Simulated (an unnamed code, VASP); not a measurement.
**One calculation of CdS, two programs**

```
CELL_PARAMETERS angstrom
-0.02410 2.93921 2.93921
2.93921 -0.02410 2.93921
2.91511 2.91511 0.00000
ATOMIC_POSITIONS crystal
Cd 0.99818 0.99818 0.00182
S 0.25182 0.25182 0.24818
```

Change from the starting cell: shear_xy strain -1.6%.

Alike in both runs: task single point; functional HSE06; k mesh 6 × 6 × 6; no spin polarisation.

```csv
,VASP,unnamed code
version,VASP 6.6.1,unnamed code
potentials or method,"VASP PAW PBE potentials, release 64 (Cd, S)","plane waves, PAW"
plane-wave cutoff (eV),520,420
occupations,"gaussian, width 0.01 eV",fixed
valence electrons in the cell,18,26
```

```csv
,VASP,unnamed code,unnamed code less VASP
gap on the k mesh at the Fermi level (eV),2.08,2.07,-0.003
pressure (GPa),0.5,0.2,-0.30
"traceless stress, the component that is largest in VASP (GPa)",0.44,0.44,-0.002
```

VASP's potentials hold 18 valence electrons a cell and the unnamed code's 26, so a difference there can come from the potentials and not from the codes. The unnamed code's warnings: stress exchange threshold loose, stress scf threshold loose.
